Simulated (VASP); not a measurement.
# C (P6_3/mmc) in VASP: settings compared

The runs below take C through single point, with LDA, r2SCAN+D3(BJ).

Program: VASP 6.6.1. These are calculated values, not measurements. Logs are shortened: lines on timing, memory, paths and dates and some standing lists are left out, and cuts for length are marked.

### 1 The cell of the first run

Symmetry: P6_3/mmc, No. 194, hexagonal system. Conventional cell: a = 2.522 Å, b = 2.522 Å, c = 8.237 Å, α = 90.00°, β = 90.00°, γ = 120.00°. Within 2.1 Å of C (site symmetry 3m) lie 4 C at 1.54 Å. Within 2.1 Å of C (site symmetry 3m) lie 4 C at 1.54 Å.

### 2 Single point, LDA

INCAR reads:

```
SYSTEM = C
  ALGO = Normal
  EDIFF = 1E-6
  ENCUT = 1300
  GGA_COMPAT = .False.
  ISIF = 2
  ISMEAR = -1
  LASPH = .True.
  LCHARG = .False.
  LREAL = .False.
  LWAVE = .False.
  NBANDS = 26
  NELM = 120
  PREC = Accurate
  SIGMA = 0.05
```

KPOINTS reads:

```
k-points
0
Gamma
  12 12 4
  0 0 0
```

POSCAR reads:

```
C
1.0
    2.5221000000      0.0000000000      0.0000000000
   -1.2610500000      2.1842026709      0.0000000000
    0.0000000000      0.0000000000      8.2371000000
C
8
Direct
    0.6666666667      0.3333333333      0.8437500000
    0.3333333333      0.6666666667      0.3437500000
    0.6666666667      0.3333333333      0.6562500000
    0.3333333333      0.6666666667      0.1562500000
    0.0000000000      0.0000000000      0.9062500000
    0.0000000000      0.0000000000      0.4062500000
    0.0000000000      0.0000000000      0.5937500000
    0.0000000000      0.0000000000      0.0937500000
```

Potentials or basis: VASP PAW LDA potentials, release 64 (C_h).

Launch:

```
cat potpaw_LDA.64/C_h/POTCAR > POTCAR
mpirun -np 1 vasp_std > vasp.out
```

OUTCAR:

```text
SYSTEM = C
   EDIFF = 1E-6
   ENCUT = 1300
   ISIF = 2
   ISMEAR = -1
   LASPH = .True.
   LREAL = .False.
   NELM = 120
   PREC = Accurate

 ion  position               nearest neighbor table
   1  0.667  0.333  0.844-
   2  0.333  0.667  0.344-
   3  0.667  0.333  0.656-
   4  0.333  0.667  0.156-
   5  0.000  0.000  0.906-
   6  0.000  0.000  0.406-
   7  0.000  0.000  0.594-
   8  0.000  0.000  0.094-

  LATTYP: Found a hexagonal cell.
 ALAT       =     2.5221000000
 C/A-ratio  =     3.2659688355

  Lattice vectors:

 A1 = (   2.5221000000,   0.0000000000,   0.0000000000)
 A2 = (  -1.2610500000,   2.1842026709,   0.0000000000)
 A3 = (   0.0000000000,   0.0000000000,   8.2371000000)

Analysis of symmetry for initial positions (statically):
=====================================================================
 Subroutine PRICEL returns:
 Original cell was already a primitive cell.

 Routine SETGRP: Setting up the symmetry group for a
 hexagonal supercell.

 Subroutine GETGRP returns: Found 24 space group operations
 (whereof 12 operations were pure point group operations)
 out of a pool of 24 trial point group operations.

The static configuration has the point symmetry D_3d.
 The point group associated with its full space group is D_6h.

Analysis of symmetry for dynamics (positions and initial velocities):
=====================================================================
 Subroutine PRICEL returns:
 Original cell was already a primitive cell.

 Routine SETGRP: Setting up the symmetry group for a
 hexagonal supercell.

 Subroutine GETGRP returns: Found 24 space group operations
 (whereof 12 operations were pure point group operations)
 out of a pool of 24 trial point group operations.

The dynamic configuration has the point symmetry D_3d.
 The point group associated with its full space group is D_6h.

 Subroutine INISYM returns: Found 24 space group operations
 (whereof 12 operations are pure point group operations),
 and found     1 'primitive' translations

----------------------------------------------------------------------------------------

[... 103 lines left out ...]
   NELM   =    120;   NELMIN=  2; NELMDL= -5     # of ELM steps
   EDIFF  = 0.1E-05   stopping-criterion for ELM
   LREAL  =      F    real-space projection
   EDIFFG = 0.1E-04   stopping-criterion for IOM
   NSW    =      0    number of steps for IOM
   IBRION =     -1    ionic relax: 0-MD 1-quasi-New 2-CG
   NFREE  =      0    steps in history (QN), initial steepest desc. (CG)
   ISIF   =      2    stress and relaxation
   ISYM   =      2    0-nonsym 1-usesym 2-fastsym
   POTIM  = 0.5000    time-step for ionic-motion
   TEBEG  =    0.0;   TEEND  =   0.0 temperature during run
   PSTRESS=    0.0 pullay stress
   NELECT =      32.0000    total number of electrons
   NUPDOWN=      -1.0000    fix difference up-down
   EMIN   =  10.00;   EMAX   =-10.00  energy-range for DOS
   EFERMI =   0.00;   METHOD = LEGACY
   ISMEAR =    -1;   SIGMA  =   0.05  broadening in eV -4-tet -1-fermi 0-gaus
   EFERMI_NEDOS =   21; number of points for ismear=-14 and -15
   IALGO  =     38    algorithm
   IMIX   =      4    mixing-type and parameters
     AMIX     =   0.40;   BMIX     =  1.00
     AMIX_MAG =   1.60;   BMIX_MAG =  1.00
  volume/ion in A,a.u.               =       5.67        38.28
  Fermi-wavevector in a.u.,A,eV,Ry     =   1.457186  2.753682 28.890486  2.123391
  Thomas-Fermi vector in A             =   2.574017
   LORBIT       =      0    0 simple, 1 ext, 2 COOP (PROOUT), +10 PAW based schemes
   GGA     = CA    functional components
   LHFCALC =     F    Hartree Fock is set to
   AEXX    =    0.0000 exact exchange contribution
   IVDW    =     0    specifies the selected vdW correction
   LEPSILON=     F    determine dielectric tensor
   LRPA    =     F    only Hartree local field effects (RPA)
 non-spin polarized calculation
  energy-cutoff  :     1300.00
  volume of cell :       45.38
 maximum number of plane-waves:      4872
 NGX is ok and might be reduce to    30

 number of electron      32.0000000 magnetization

 Free energy of the ion-electron system (eV)
  ---------------------------------------------------
  ext. energy  EPLUGINS =         0.00000000
  ---------------------------------------------------
  free energy    TOTEN  =       -80.93429844 eV

  energy without entropy =      -80.93429844  energy(sigma->0) =      -80.93429844

 E-fermi :  12.0328     XC(G=0): -13.6466

 val. band max:       11.0026689893   @ k =   0.0000   0.0000   0.0000
 cond. band min:      15.3783155787   @ k =   0.4167   0.0000   0.0000
 fundamental gap:      4.3756465895
 Fermi energy:        12.0328419070

 k-point     1 :       0.0000    0.0000    0.0000
  band No.  band energies     occupation
      1     -10.4666      2.00000
      2      -8.7740      2.00000
      3      -8.7243      2.00000
      4      -4.5925      2.00000
      5      -2.5158      2.00000
      6       4.3196      2.00000
[... 685 lines left out ...]
     25      21.3616      0.00000
     26      23.5942      0.00000

 [... further k-points ...]

------------------------ aborting loop because EDIFF is reached ----------------------------------------

  FORCE on cell =-STRESS in cart. coord.  units (eV):
  Direction    XX          YY          ZZ          XY          YZ          ZX
  --------------------------------------------------------------------------------------
  -------------------------------------------------------------------------------------
  Total       -4.4988483     -4.4988483     -0.9651961      0.0000000     -0.0000000      0.0000000
  in kB     -158.8482231   -158.8482231    -34.0797615      0.0000000     -0.0000000      0.0000000
  external PRESSURE =    -117.2587359 kB  Pullay stress =       0.0000000 kB

 VOLUME and BASIS-vectors are now :
 -----------------------------------------------------------------------------
  energy-cutoff  :     1300.00
  volume of cell :       45.38
      direct lattice vectors                 reciprocal lattice vectors
     2.522100000  0.000000000  0.000000000     0.396494984  0.228916486  0.000000000
    -1.261050000  2.184202671  0.000000000     0.000000000  0.457832972  0.000000000
     0.000000000  0.000000000  8.237100000     0.000000000  0.000000000  0.121401950

 POSITION                                       TOTAL-FORCE (eV/Angst)
 -----------------------------------------------------------------------------------
      1.26105      0.72807      6.95005         0.000000      0.000000      0.325846
     -0.00000      1.45614      2.83150        -0.000000     -0.000000      0.325846
      1.26105      0.72807      5.40560         0.000000      0.000000     -0.325846
     -0.00000      1.45614      1.28705         0.000000     -0.000000     -0.325846
      0.00000      0.00000      7.46487         0.000000     -0.000000      0.331419
      0.00000      0.00000      3.34632        -0.000000      0.000000      0.331419
      0.00000      0.00000      4.89078         0.000000     -0.000000     -0.331419
      0.00000      0.00000      0.77223        -0.000000      0.000000     -0.331419
 -----------------------------------------------------------------------------------
    total drift:                                0.000000     -0.000000      0.000000

  FREE ENERGIE OF THE ION-ELECTRON SYSTEM (eV)
  ---------------------------------------------------
  free  energy   TOTEN  =       -80.9342984381 eV

  energy  without entropy=      -80.9342984381  energy(sigma->0) =      -80.93429844
```

OSZICAR:

```text
N       E                     dE             d eps       ncg     rms          rms(c)
DAV:   1     0.146277582653E+03    0.14628E+03   -0.29422E+04  2964   0.250E+03
DAV:   2    -0.711540216597E+02   -0.21743E+03   -0.20122E+03  4026   0.334E+02
DAV:   3    -0.838149238412E+02   -0.12661E+02   -0.12519E+02  3926   0.715E+01
DAV:   4    -0.840029730711E+02   -0.18805E+00   -0.18727E+00  4056   0.867E+00
DAV:   5    -0.840068419085E+02   -0.38688E-02   -0.38657E-02  3896   0.128E+00    0.980E+00
DAV:   6    -0.817407579366E+02    0.22661E+01   -0.15039E+00  3692   0.647E+00    0.527E+00
DAV:   7    -0.809342516095E+02    0.80651E+00   -0.17200E+00  3668   0.695E+00    0.703E-01
DAV:   8    -0.809342976974E+02   -0.46088E-04   -0.42943E-02  3956   0.144E+00    0.722E-02
DAV:   9    -0.809342852143E+02    0.12483E-04   -0.83935E-04  3816   0.181E-01    0.282E-02
DAV:  10    -0.809342992090E+02   -0.13995E-04   -0.43634E-05  3966   0.392E-02    0.592E-03
DAV:  11    -0.809342984381E+02    0.77090E-06   -0.57349E-06  3736   0.147E-02
   1 F= -.80934298E+02 E0= -.80934298E+02  d E =-.907721E-11
```

Run time: 2.3 min. Hardware: 1 thread of Intel Xeon 6975P-C (Granite Rapids), shared host; peak memory 0.32 GiB.

What came out:

```yaml
Free_energy: -80.9343 eV
Pressure: -11.7 GPa
Largest_force: 0.331 eV/Å
Band_gap_on_the_k_mesh: 4.38 eV (least direct gap 5.13 eV)
```

Forces on the atoms (eV/Å):
```
C    0.000  0.000  0.326
C    0.000  0.000  0.326
C    0.000  0.000 -0.326
C    0.000  0.000 -0.326
C    0.000  0.000  0.331
C    0.000  0.000  0.331
C    0.000  0.000 -0.331
C    0.000  0.000 -0.331
```

Stress tensor (GPa, compression positive):
```
-15.88   0.00   0.00
  0.00 -15.88   0.00
  0.00   0.00  -3.41
```

Caveat: the stress differs along the axes, from -16 to -3 GPa. A hybrid or GW would open this gap; LDA tends to underestimate it.

### 3 Single point, LDA

This run uses another cell than the first one, of 5.79 Å³/atom.

INCAR reads:

```
ALGO = Normal
EDIFF = 1E-6
ENCUT = 1300
GGA_COMPAT = F
ISIF = 2
ISMEAR = -1
LASPH = T
LCHARG = F
LREAL = F
LWAVE = F
NBANDS = 26
NELM = 120
PREC = Accurate
SIGMA = 0.05
```

KPOINTS reads:

```
k-points
0
Gamma
  12 12 4
```

POSCAR: that of step 2 with these lines changed.

```diff
@@ -2,5 +2,5 @@
 1.0
-    2.5221000000      0.0000000000      0.0000000000
-   -1.2610500000      2.1842026709      0.0000000000
-    0.0000000000      0.0000000000      8.2371000000
+    2.5388031358      0.0000000000      0.0000000000
+   -1.2694015679      2.1986680108      0.0000000000
+    0.0000000000      0.0000000000      8.2916519209
 C
```

Potentials or basis: VASP PAW LDA potentials, release 64 (C_h).

Launch:

```
cat potpaw_LDA.64/C_h/POTCAR > POTCAR
mpirun -np 1 vasp_std > vasp.out
```

Wall time 2.1 min (1 thread of Intel Xeon Platinum 8488C (Sapphire Rapids), shared host); peak memory 0.33 GiB.

Results (log left out):

```
Free energy            : -80.8460 eV
Pressure               : -19.8 GPa
Largest force          : 0.319 eV/Å
Band gap on the k mesh : 4.33 eV (least direct gap 5.09 eV)
```

Forces on the atoms (eV/Å):
```
C    0.000  0.000  0.315
C    0.000  0.000  0.315
C    0.000  0.000 -0.315
C    0.000  0.000 -0.315
C    0.000  0.000  0.319
C    0.000  0.000  0.319
C    0.000  0.000 -0.319
C    0.000  0.000 -0.319
```

Stress tensor (GPa, compression positive):
```
-23.75   0.00   0.00
  0.00 -23.75   0.00
  0.00   0.00 -11.91
```

Levels at points of the mesh, in eV from the valence-band top:
```tsv
k point	band 13	band 14	band 15	band 16	band 17	band 18	band 19	band 20
(0.00, 0.00, 0.00)	-1.70	-0.22	0.00	0.00	5.09	5.09	5.60	6.86
(0.50, 0.00, 0.00)	-4.90	-4.44	-3.63	-2.87	4.37	5.49	5.75	5.89
(0.00, 0.00, 0.50)	-0.66	-0.66	-0.66	-0.66	5.86	5.86	5.86	5.86
(0.50, 0.00, 0.50)	-4.62	-4.62	-3.58	-3.58	4.72	4.72	6.95	6.95
```

Caveat: the stress differs along the axes, from -24 to -12 GPa. Expect the measured gap to be larger: semilocal functionals such as LDA lack the derivative discontinuity.

(Continued in part 2 of 3.)
